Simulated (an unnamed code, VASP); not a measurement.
## MgSe in VASP and in the unnamed code

```xyz
2
Lattice="-0.0356 2.9296 2.9296 2.9296 -0.0356 2.9296 2.9296 2.9296 -0.0356" Properties=species:S:1:pos:R:3 pbc="T T T"
Mg   -0.0068   -0.0068   -0.0068
Se    1.4627    1.4627    1.4627
```

Alike in both runs: task single point; functional LDA; k mesh 6 × 6 × 6; no spin polarisation.

```csv
,VASP,unnamed code
version,VASP 6.6.1,unnamed code
potentials or method,"VASP PAW LDA potentials, release 64 (Mg, Se), cutoff 600 eV","scalar-relativistic, plane waves, PAW"
occupations,"gaussian, width 0.01 eV",fixed
valence electrons in the cell,8,26
```

The unnamed code gave:

```
gap on the k mesh at the Fermi level (eV) : 2.42
least direct gap on the mesh (eV)         : 2.42
```

**Question.** Estimate VASP's values.

**Answer.** gap on the k mesh at the Fermi level (eV): 2.44; least direct gap on the mesh (eV): 2.44.

The unnamed code warns that its potentials were made for another functional, while VASP's fit it. LDA's correlation is that of Perdew and Zunger in VASP and of Perdew and Wang (1992) in the unnamed code. VASP's potentials hold 8 valence electrons a cell and the unnamed code's 26, so a difference there can come from the potentials and not from the codes.

How long it took:

|  | VASP | unnamed code |
| --- | --- | --- |
| wall time | not given | 1 s |
| run on | 1 core | 4 threads |
| processor | AMD EPYC 7R13 (Zen 3) | Intel Xeon Platinum 8559C (Emerald Rapids) |
| launch command | `mpirun -np 1 vasp_std > vasp.out` | `dft run input.yaml --threads 4 --pin off --max-ram 10240MiB --backend cpu --events-out ev --progress --plain --runs-dir out` |

Each time is that of a single run on a host shared with other jobs, which can slow it. A run may also have computed things that aren't shown. The unnamed code was a development build. These times show the scale of the cost.
